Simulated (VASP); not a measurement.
# V (P6/mmm) in VASP: notebook

The runs below take V through relaxation of cell and atoms, with PBE.

Everything below comes from runs of VASP 6.6.1. Logs are shortened: lines on timing, memory, paths and dates and some standing lists are left out, and cuts for length are marked.

### 1 The cell of the first run

Symmetry: P6/mmm, No. 191, hexagonal system. The conventional cell has a = 2.171 Å, b = 2.171 Å, c = 2.041 Å, α = 90.00°, β = 90.00°, γ = 120.00°. V (site symmetry 6/mmm) has 8 V at 2.04 to 2.17 Å within 2.7 Å.

This isn't the form of V at room conditions, which is bcc.

### 2 Relaxation of cell and atoms, PBE, target pressure 220 GPa, at which the enthalpy is minimised

Contents of INCAR:

```
SYSTEM = V
ALGO = Normal
EDIFF = 1E-7
EDIFFG = -0.005
ENCUT = 600
GGA = PE
IBRION = 2
ISIF = 3
ISMEAR = -1
LASPH = .TRUE.
LCHARG = .FALSE.
LREAL = .FALSE.
LWAVE = .FALSE.
NELM = 100
NSW = 60
PREC = Accurate
PSTRESS = 2200.0
SIGMA = 0.05
```

Contents of KPOINTS:

```
k-points
0
G
  20 20 18
  0 0 0
```

Contents of POSCAR:

```
V
1.0
    2.1711073718      0.0000000000      0.0000000000
   -1.0855536859      1.8802341383      0.0000000000
    0.0000000000      0.0000000000      2.0408409295
V
1
Direct
    0.0000000000      0.0000000000      0.0000000000
```

Potentials or basis: VASP PAW PBE potentials, release 64 (V_sv).

Started as:

```bash
$ cat potpaw_PBE.64/V_sv/POTCAR > POTCAR
$ mpirun -np 1 vasp_std > vasp.out
```

OUTCAR:

```text
SYSTEM = V
   EDIFF = 1E-7
   EDIFFG = -0.005
   ENCUT = 600
   GGA = PE
   IBRION = 2
   ISIF = 3
   ISMEAR = -1
   LASPH = .TRUE.
   LREAL = .FALSE.
   NELM = 100
   NSW = 60
   PREC = Accurate
   PSTRESS = 2200.0

 ion  position               nearest neighbor table
   1  0.000  0.000  0.000-

  LATTYP: Found a hexagonal cell.
 ALAT       =     2.1711073718
 C/A-ratio  =     0.9400000000

  Lattice vectors:

 A1 = (   2.1711073718,   0.0000000000,   0.0000000000)
 A2 = (  -1.0855536859,   1.8802341383,   0.0000000000)
 A3 = (   0.0000000000,   0.0000000000,   2.0408409295)

Analysis of symmetry for initial positions (statically):
=====================================================================
 Subroutine PRICEL returns:
 Original cell was already a primitive cell.

 Routine SETGRP: Setting up the symmetry group for a
 hexagonal supercell.

 Subroutine GETGRP returns: Found 24 space group operations
 (whereof 24 operations were pure point group operations)
 out of a pool of 24 trial point group operations.

The static configuration has the point symmetry D_6h.

Analysis of symmetry for dynamics (positions and initial velocities):
=====================================================================
 Subroutine PRICEL returns:
 Original cell was already a primitive cell.

 Routine SETGRP: Setting up the symmetry group for a
 hexagonal supercell.

 Subroutine GETGRP returns: Found 24 space group operations
 (whereof 24 operations were pure point group operations)
 out of a pool of 24 trial point group operations.

The dynamic configuration has the point symmetry D_6h.

 Subroutine INISYM returns: Found 24 space group operations
 (whereof 24 operations are pure point group operations),
 and found     1 'primitive' translations

----------------------------------------------------------------------------------------

                                     Primitive cell

  volume of cell :       8.3311

  direct lattice vectors                    reciprocal lattice vectors
     2.171107372  0.000000000  0.000000000     0.460594447  0.265924328  0.000000000
    -1.085553686  1.880234138  0.000000000     0.000000000  0.531848656  0.000000000
     0.000000000  0.000000000  2.040840929     0.000000000  0.000000000  0.489994093

  length of vectors
     2.171107372  2.171107372  2.040840929     0.531848656  0.531848656  0.489994093

  position of ions in fractional coordinates (direct lattice)
     0.000000000  0.000000000  0.000000000

  ion indices of the primitive-cell ions
   primitive index   ion index
                 1           1

----------------------------------------------------------------------------------------

 KPOINTS: k-points

Automatic generation of k-mesh.
 Grid dimensions read from file:
 generate k-points for:   20   20   18

 Generating k-lattice:

  Cartesian coordinates                     Fractional coordinates (reciprocal lattice)
     0.023029722  0.013296216  0.000000000     0.050000000  0.000000000  0.000000000
     0.000000000  0.026592433  0.000000000     0.000000000  0.050000000  0.000000000
     0.000000000  0.000000000  0.027221894     0.000000000  0.000000000  0.055555556

  Length of vectors
     0.026592433  0.026592433  0.027221894

  Shift w.r.t. Gamma in fractional coordinates (k-lattice)
     0.000000000  0.000000000  0.000000000

 Subroutine IBZKPT returns following result:
 ===========================================

 Found    440 irreducible k-points:

 Following reciprocal coordinates:
            Coordinates               Weight
  0.000000  0.000000  0.000000      1.000000
  0.050000  0.000000  0.000000      6.000000
  0.100000 -0.000000  0.000000      6.000000
  0.150000  0.000000  0.000000      6.000000
  0.200000 -0.000000  0.000000      6.000000
  0.250000  0.000000  0.000000      6.000000
[... 16 lines left out ...]
  0.200000  0.100000  0.000000     12.000000
  0.250000  0.100000  0.000000     12.000000
 [... further k-points ...]
   k-points           NKPTS =    440   k-points in BZ     NKDIM =    440   number of bands    NBANDS=     10
   number of dos      NEDOS =    301   number of ions     NIONS =      1
   total plane-waves  NPLWV =   5184
   dimension x,y,z NGX =    18 NGY =   18 NGZ =   16
   dimension x,y,z NGXF=    36 NGYF=   36 NGZF=   32
   ions per type =               1
   NGX,Y,Z   is equivalent  to a cutoff of  13.78, 13.78, 13.03 a.u.
   NGXF,Y,Z  is equivalent  to a cutoff of  27.57, 27.57, 26.07 a.u.
 SYSTEM =  V
   PREC   = accura    normal or accurate (medium, high low for compatibility)
   ISTART =      0    job   : 0-new  1-cont  2-samecut
   ICHARG =      2    charge: 1-file 2-atom 10-const
   ISPIN  =      1    spin polarized calculation?
   LNONCOLLINEAR =      F non collinear calculations
   LSORBIT =      F    spin-orbit coupling
   LASPH  =      T    aspherical Exc in radial PAW
   ENCUT  =  600.0 eV  44.10 Ry    6.64 a.u.   4.34  4.34  4.08*2*pi/ulx,y,z
   NELM   =    100;   NELMIN=  2; NELMDL= -5     # of ELM steps
   EDIFF  = 0.1E-06   stopping-criterion for ELM
   LREAL  =      F    real-space projection
   EDIFFG = -.5E-02   stopping-criterion for IOM
   NSW    =     60    number of steps for IOM
   IBRION =      2    ionic relax: 0-MD 1-quasi-New 2-CG
   NFREE  =      1    steps in history (QN), initial steepest desc. (CG)
   ISIF   =      3    stress and relaxation
   ISYM   =      2    0-nonsym 1-usesym 2-fastsym
   POTIM  = 0.5000    time-step for ionic-motion
   TEBEG  =    0.0;   TEEND  =   0.0 temperature during run
   PSTRESS= 2200.0 pullay stress
   NELECT =      13.0000    total number of electrons
   NUPDOWN=      -1.0000    fix difference up-down
   EMIN   =  10.00;   EMAX   =-10.00  energy-range for DOS
   EFERMI =   0.00;   METHOD = LEGACY
   ISMEAR =    -1;   SIGMA  =   0.05  broadening in eV -4-tet -1-fermi 0-gaus
   EFERMI_NEDOS =   21; number of points for ismear=-14 and -15
   IALGO  =     38    algorithm
   IMIX   =      4    mixing-type and parameters
     AMIX     =   0.40;   BMIX     =  1.00
     AMIX_MAG =   1.60;   BMIX_MAG =  1.00
  volume/ion in A,a.u.               =       8.33        56.22
  Fermi-wavevector in a.u.,A,eV,Ry     =   1.898840  3.588288 49.057101  3.605595
  Thomas-Fermi vector in A             =   2.938314
   LORBIT       =      0    0 simple, 1 ext, 2 COOP (PROOUT), +10 PAW based schemes
   GGA     = PE    functional components
   LHFCALC =     F    Hartree Fock is set to
   AEXX    =    0.0000 exact exchange contribution
   IVDW    =     0    specifies the selected vdW correction
   LEPSILON=     F    determine dielectric tensor
   LRPA    =     F    only Hartree local field effects (RPA)
 conjugate gradient relaxation of ions
 non-spin polarized calculation
  energy-cutoff  :      600.00
  volume of cell :        8.33
 maximum number of plane-waves:       296
 NGX is ok and might be reduce to    18

--------------------------------------- Ionic step        1  -------------------------------------------

 number of electron      12.9999997 magnetization

 Free energy of the ion-electron system (eV)
  ---------------------------------------------------
  ext. energy  EPLUGINS =         0.00000000
  ---------------------------------------------------
  free energy    TOTEN  =        -5.76250855 eV

  energy without entropy =       -5.75562126  energy(sigma->0) =       -5.75906491

------------------------ aborting loop because EDIFF is reached ----------------------------------------

  FORCE on cell =-STRESS in cart. coord.  units (eV):
  Direction    XX          YY          ZZ          XY          YZ          ZX
  --------------------------------------------------------------------------------------
  -------------------------------------------------------------------------------------
  Total       11.9513585     11.9513585     12.1086233      0.0000000      0.0000000     -0.0000000
  in kB     2298.3992107   2298.3992106   2328.6432440      0.0000000      0.0000000     -0.0000000
  external PRESSURE =     108.4805551 kB  Pullay stress =    2200.0000000 kB
[... 281 lines left out ...]
  enthalpy is  TOTEN    =         5.6735137226 eV   P V=       11.5949337577

--------------------------------------- Ionic step        9  -------------------------------------------

 number of electron      12.9999999 magnetization

 Free energy of the ion-electron system (eV)
  ---------------------------------------------------
  ext. energy  EPLUGINS =         0.00000000
  ---------------------------------------------------
  free energy    TOTEN  =        -5.91344432 eV

  energy without entropy =       -5.90667539  energy(sigma->0) =       -5.91005986

 E-fermi :  17.3626     XC(G=0): -15.6028

 val. band max:       17.3521118007   @ k =   0.1000   0.0500   0.3333
 cond. band min:      17.3658756124   @ k =   0.3000   0.0000   0.0000
 fundamental gap:      0.0137638116
 Fermi energy:        17.3625845840

 k-point     1 :       0.0000    0.0000    0.0000
  band No.  band energies     occupation
      1     -47.3586      2.00000
      2     -18.6217      2.00000
      3     -18.6217      2.00000
      4     -18.6174      2.00000
      5      10.2409      2.00000
      6      12.6583      2.00000
      7      17.1732      1.95571
      8      17.1732      1.95571
      9      23.4426      0.00000
     10      23.4426      0.00000
[... 287 lines left out ...]
 k-point    24 :       0.2500    0.1000    0.0000
  band No.  band energies     occupation
      1     -46.6108      2.00000
      2     -21.2938      2.00000
      3     -19.3886      2.00000
      4     -18.2902      2.00000
      5      13.0457      2.00000
      6      13.9762      2.00000
      7      16.5004      2.00000
      8      20.6272      0.00000
      9      21.8534      0.00000
     10      22.7138      0.00000

 [... further k-points ...]

------------------------ aborting loop because EDIFF is reached ----------------------------------------

  FORCE on cell =-STRESS in cart. coord.  units (eV):
  Direction    XX          YY          ZZ          XY          YZ          ZX
  --------------------------------------------------------------------------------------
  -------------------------------------------------------------------------------------
  Total       11.5857285     11.5857285     11.5874938      0.0000000     -0.0000000      0.0000000
  in kB     2199.7685851   2199.7685850   2200.1037582      0.0000000     -0.0000000      0.0000000
  external PRESSURE =      -0.1196906 kB  Pullay stress =    2200.0000000 kB
[... 16 lines left out ...]
  FREE ENERGIE OF THE ION-ELECTRON SYSTEM (eV)
  ---------------------------------------------------
  free  energy   TOTEN  =        -5.9134443199 eV

  energy  without entropy=       -5.9066753902  energy(sigma->0) =       -5.91005986

  enthalpy is  TOTEN    =         5.6735030168 eV   P V=       11.5869473367

 reached required accuracy - stopping structural energy minimisation
```

Run time: 86 s. Hardware: 1 thread of AMD EPYC 9R45 (Zen 5), shared host; peak memory 0.14 GiB.

What came out:

* Free energy: -5.9134 eV
* Relaxed volume: 8.44 Å³/atom
* Relaxed cell: a = 2.179 Å, b = 2.179 Å, c = 2.052 Å, α = 90.00°, β = 90.00°, γ = 120.00°
* Space group after relaxing (to 0.1 Å): P6/mmm (No. 191)
* Energy change on relaxing (the run minimises the enthalpy): -150.9 meV/atom
* Ionic steps: 9
* Pressure after relaxing: 220.0 GPa
* Band gap on the k mesh: zero (an odd number of electrons rules out a gap without spin polarisation)

The path:
| step | energy change (eV) | largest force (eV/Å) | pressure (GPa) | volume (Å³) |
| --- | --- | --- | --- | --- |
| 1 | 0.0000 | 0.0000 | 230.85 | 8.33 |
| 2 | -0.8628 | 0.0000 | 168.59 | 9.03 |
| 3 | -0.1565 | 0.0000 | 219.61 | 8.44 |
| 4 | -0.1515 | 0.0000 | 219.97 | 8.44 |
| 5 | -0.1485 | 0.0000 | 220.19 | 8.44 |
| 6 | -0.1472 | 0.0000 | 220.20 | 8.44 |
| 7 | -0.1480 | 0.0000 | 220.21 | 8.44 |
| 8 | -0.1589 | 0.0000 | 219.41 | 8.44 |
| 9 | -0.1509 | 0.0000 | 219.99 | 8.44 |

Final structure:
```
CELL_PARAMETERS angstrom
2.17928 0.00000 0.00000
-1.08964 1.88732 0.00000
0.00000 0.00000 2.05163
ATOMIC_POSITIONS crystal
V 0.00000 0.00000 0.00000
```

Caveat: the cell is relaxed towards a set pressure, so the run minimises the enthalpy, not the energy; atoms lie so close that the PAW spheres overlap strongly, which falsifies energies and pressures.

### 3 Relaxation of cell and atoms, PBE, target pressure 220 GPa, at which the enthalpy is minimised

This run uses another cell than the first one, of 8.37 Å³/atom.

Contents of INCAR:

```
SYSTEM = V
PREC = Accurate ; ENCUT = 600
EDIFF = 1E-6 ; ISMEAR = -1
SIGMA = 0.05 ; LREAL = .False.
LASPH = .True. ; NELM = 80
ALGO = Normal ; ISIF = 3
LWAVE = .False. ; LCHARG = .False.
GGA = PE ; IBRION = 2
NSW = 32 ; EDIFFG = -0.005
PSTRESS = 2200.0
```

Contents of KPOINTS:

```
regular mesh
0
Gamma
  20 20 18
  0 0 0
```

Contents of POSCAR:

```
V
1.0
    2.1748837378      0.0000000000      0.0000000000
   -1.0874418689      1.8835045672      0.0000000000
    0.0000000000      0.0000000000      2.0422313066
V
1
Direct
    0.0000000000      0.0000000000      0.0000000000
```

Potentials or basis: VASP PAW PBE potentials, release 64 (V_sv).

Started as:

```bash
$ cat potpaw_PBE.64/V_sv/POTCAR > POTCAR
$ mpirun -np 1 vasp_std > vasp.out
```

Wall time 56 s (1 thread of AMD EPYC 9R45 (Zen 5), shared host); peak memory 0.14 GiB.

The run converged. Its results:

```yaml
Free_energy: -5.9135 eV
Relaxed_volume: 8.44 Å³/atom
Relaxed_cell: a = 2.179 Å, b = 2.179 Å, c = 2.052 Å, α = 90.00°, β = 90.00°, γ = 120.00°
Space_group_after_relaxing_to_0.1_Å: P6/mmm (No. 191)
Energy_change_on_relaxing_the_run_minimises_the_enthalpy: -101.4 meV/atom
Ionic_steps: 6
Pressure_after_relaxing: 220.0 GPa
Band_gap_on_the_k_mesh: zero (an odd number of electrons rules out a gap without spin polarisation)
```

Stress tensor (GPa, compression positive):
```
220.05   0.00   0.00
  0.00 220.05   0.00
  0.00   0.00 219.96
```

The path:
```
step  energy change (eV)  largest force (eV/Å)  pressure (GPa)  volume (Å³)
   1              0.0000                0.0000          227.37         8.37
   2             -0.6044                0.0000          183.51         8.84
   3             -0.1064                0.0000          219.71         8.44
   4             -0.1043                0.0000          219.86         8.44
   5             -0.0973                0.0000          220.12         8.44
   6             -0.1014                0.0000          220.02         8.44
```

Final structure:
```cif
data_structure
_symmetry_space_group_name_H-M 'P 1'
_symmetry_Int_Tables_number 1
_cell_length_a 2.1793
_cell_length_b 2.1793
_cell_length_c 2.0517
_cell_angle_alpha 90.000
_cell_angle_beta 90.000
_cell_angle_gamma 120.000
_cell_volume 8.44
loop_
_atom_site_label
_atom_site_type_symbol
_atom_site_fract_x
_atom_site_fract_y
_atom_site_fract_z
_atom_site_occupancy
V1 V 0.00000 0.00000 0.00000 1
```

Levels at points of the mesh, in eV from the Fermi level:
| k point | band 4 | band 5 | band 6 | band 7 | band 8 | band 9 |
| --- | --- | --- | --- | --- | --- | --- |
| (0.00, 0.00, 0.00) | -35.98 | -7.12 | -4.70 | -0.19 | -0.19 | 6.08 |
| (0.50, 0.00, 0.00) | -35.50 | -5.95 | -2.30 | 2.09 | 3.16 | 5.28 |
| (0.00, 0.00, 0.50) | -35.58 | -2.52 | 0.95 | 0.95 | 1.00 | 2.22 |
| (0.50, 0.00, 0.50) | -36.36 | -7.47 | -3.55 | 0.42 | 6.85 | 8.11 |

Caveat: the cell is relaxed towards a set pressure, so the run minimises the enthalpy, not the energy; atoms lie so close that the PAW spheres overlap strongly, which falsifies energies and pressures.
